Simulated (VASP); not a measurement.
# GaSb in VASP: notebook, part 2 of 2

VASP 6.6.1. Earlier steps stand in the parts before.

### 4 Relaxation of the atoms, PBE+D3(BJ) (layers slid over each other)

Contents of INCAR:

```
SYSTEM = GaSb
PREC = Accurate ; ENCUT = 450
EDIFF = 1E-7 ; ISMEAR = 0
SIGMA = 0.05 ; LREAL = .FALSE.
LASPH = .TRUE. ; NELM = 120
ALGO = Normal ; ISIF = 2
LWAVE = .FALSE. ; LCHARG = .FALSE.
LDIPOL = .TRUE. ; IDIPOL = 3
DIPOL = 0.5 0.5 0.358 ; GGA = PE
IVDW = 12 ; IBRION = 2
NSW = 40 ; EDIFFG = -0.003
GGA_COMPAT = .FALSE. ; NELMIN = 4
NELMDL = -8
```

Contents of KPOINTS:

```
Automatic mesh
0
G
  6 6 1
  0 0 0
```

Contents of POSCAR:

```
GaSb
1.0
    4.3491655207      0.0000000000      0.0000000000
   -2.1745827604      3.7664878262      0.0000000000
    0.0000000000      0.0000000000     18.9102906451
Ga Sb
2 2
Selective dynamics
Direct
    0.3333333333      0.6666666667      0.2847523940  F F T
    0.6666666667      0.5555555556      0.4740108399  F F T
    0.6666666667      0.3333333333      0.2379656709  F F F
    0.3333333333      0.8888888889      0.4344145428  F F T
```

Potentials or basis: VASP PAW PBE potentials, release 64 (Ga_d, Sb).

Run with:

```bash
cat potpaw_PBE.64/Ga_d/POTCAR potpaw_PBE.64/Sb/POTCAR > POTCAR
mpirun -np 1 vasp_std > vasp.out
```

OUTCAR:

```text
SYSTEM = GaSb
   PREC = Accurate
   ENCUT = 450
   EDIFF = 1E-7
   ISMEAR = 0
   LREAL = .FALSE.
   LASPH = .TRUE.
   NELM = 120
   ISIF = 2
   GGA = PE
   IVDW = 12
   IBRION = 2
   NSW = 40
   EDIFFG = -0.003
   NELMIN = 4
   NELMDL = -8
 IVDW          = 12

 ion  position               nearest neighbor table
   1  0.333  0.667  0.285-   3 2.66   3 2.66   3 2.66   4 2.99
   2  0.667  0.556  0.474-   4 2.62   4 2.62   4 2.62
   3  0.667  0.333  0.238-   1 2.66   1 2.66   1 2.66
   4  0.333  0.889  0.434-   2 2.62   2 2.62   2 2.62   1 2.99

  LATTYP: Found a hexagonal cell.
 ALAT       =     4.3491655207
[... 415 lines left out ...]
  ---------------------------------------------------
  free energy    TOTEN  =       -13.31369658 eV

  energy without entropy =      -13.31245592  energy(sigma->0) =      -13.31307625

 E-fermi :  -1.0363     XC(G=0):  -4.0769

 val. band max:       -1.0613522833   @ k =   0.5000   0.5000   0.0000
 cond. band min:      -1.0110829893   @ k =   0.0000   0.0000   0.0000
 fundamental gap:      0.0502692940
 Fermi energy:        -1.0362547415

 k-point     1 :       0.0000    0.0000    0.0000
  band No.  band energies     occupation
      1     -16.2653      2.00000
      2     -16.2266      2.00000
      3     -16.2245      2.00000
      4     -16.1725      2.00000
      5     -16.1620      2.00000
      6     -15.7184      2.00000
[... 489 lines left out ...]
     21       2.5903      0.00000
     22       3.8346      0.00000

------------------------ aborting loop because EDIFF is reached ----------------------------------------

 vacuum level on the upper side and lower side of the slab       (xc-potential included)        -0.530         0.512

 Edisp (eV)   -0.90294

 E8    (eV) :    -0.4420

  FORCE on cell =-STRESS in cart. coord.  units (eV):
  Direction    XX          YY          ZZ          XY          YZ          ZX
  --------------------------------------------------------------------------------------
  -------------------------------------------------------------------------------------
  Total      -0.63194     0.15291    -0.06251     0.28864    -0.12947    -0.10426
  in kB      -3.26847     0.79088    -0.32333     1.49289    -0.66965    -0.53924
  external pressure =       -0.93 kB  Pullay stress =        0.00 kB
[... 19 lines left out ...]
  FREE ENERGIE OF THE ION-ELECTRON SYSTEM (eV)
  ---------------------------------------------------
  free  energy   TOTEN  =       -14.2166390214 eV

  energy  without entropy=      -14.2153983630  energy(sigma->0) =      -14.21601869

 reached required accuracy - stopping structural energy minimisation

 vacuum level on the upper side and lower side of the slab         2.848         3.920
```

CONTCAR:

```text
GaSb
   1.00000000000000
     4.3491655206999997    0.0000000000000000    0.0000000000000000
    -2.1745827603999999    3.7664878262000001    0.0000000000000000
     0.0000000000000000    0.0000000000000000   18.9102906451000017
  Ga              Sb
     2     2
Selective dynamics
Direct
     0.3333333332999970    0.6666666667000030    0.2847220409833167   F   F   T
     0.6666666667000030    0.5555555556000016    0.4662321967494510   F   F   T
     0.6666666667000030    0.3333333332999970    0.2379656709000031   F   F   F
     0.3333333332999970    0.8888888888999986    0.4231880341561631   F   F   T

  0.00000000E+00  0.00000000E+00  0.00000000E+00
  0.00000000E+00  0.00000000E+00  0.00000000E+00
  0.00000000E+00  0.00000000E+00  0.00000000E+00
  0.00000000E+00  0.00000000E+00  0.00000000E+00
```

Run time: 11 min. Hardware: 1 thread of Intel Xeon 6975P-C (Granite Rapids), shared host; peak memory 0.43 GiB.

What came out:

```
Free energy                : -14.2166 eV
Energy gained by relaxing  : 8.5 meV/atom
Ionic steps                : 14
Band gap on the k mesh     : zero (bands 18 and 19 overlap by 0.05 eV)
Dispersion energy per atom : -0.226 eV
```

Step by step:
```
step  energy change (eV)  largest force on free atoms (eV/Å)  pressure (GPa)
   1              0.0000                              0.2560           -0.25
   2             -0.0042                              0.2371           -0.28
   3             -0.0144                              0.1579           -0.35
   4             -0.0160                              0.2211           -0.44
   5             -0.0191                              0.1413           -0.40
   6             -0.0192                              0.1515           -0.41
   7             -0.0215                              0.1263           -0.39
   8             -0.0250                              0.1485           -0.31
   9             -0.0277                              0.1131           -0.27
  10             -0.0317                              0.1090           -0.14
  11             -0.0336                              0.0533           -0.12
  12             -0.0341                              0.0151           -0.09
  13             -0.0341                              0.0149           -0.09
  14             -0.0341                              0.0030           -0.09
```

Final structure:
```cif
data_structure
_symmetry_space_group_name_H-M 'P 1'
_symmetry_Int_Tables_number 1
_cell_length_a 4.3492
_cell_length_b 4.3492
_cell_length_c 18.9103
_cell_angle_alpha 90.000
_cell_angle_beta 90.000
_cell_angle_gamma 120.000
_cell_volume 309.77
loop_
_atom_site_label
_atom_site_type_symbol
_atom_site_fract_x
_atom_site_fract_y
_atom_site_fract_z
_atom_site_occupancy
Ga1 Ga 0.33333 0.66667 0.28472 1
Ga2 Ga 0.66667 0.55556 0.46623 1
Sb1 Sb 0.66667 0.33333 0.23797 1
Sb2 Sb 0.33333 0.88889 0.42319 1
```

Caveat: the cell differs from its parent crystal (layers slid over each other); spin-orbit coupling is left out, which moves the levels of the heavy elements.

### 5 The runs side by side

```tsv
cell	gap on the mesh (eV)
atoms relaxed, atomic positions A	none
atoms relaxed, atomic positions B	none
atoms relaxed, atomic positions C	none
```

Alike in all rows: task relaxation of the atoms; level PBE+D3(BJ); potentials or basis VASP PAW PBE potentials, release 64 (Ga_d, Sb); no spin polarisation; k mesh 6 × 6 × 1; cutoff (eV) 450; smearing gaussian 0.05 eV.

Caveats: spin-orbit coupling is left out, which moves the levels of the heavy elements.

Absolute energies hang on the potentials; compare differences alone.
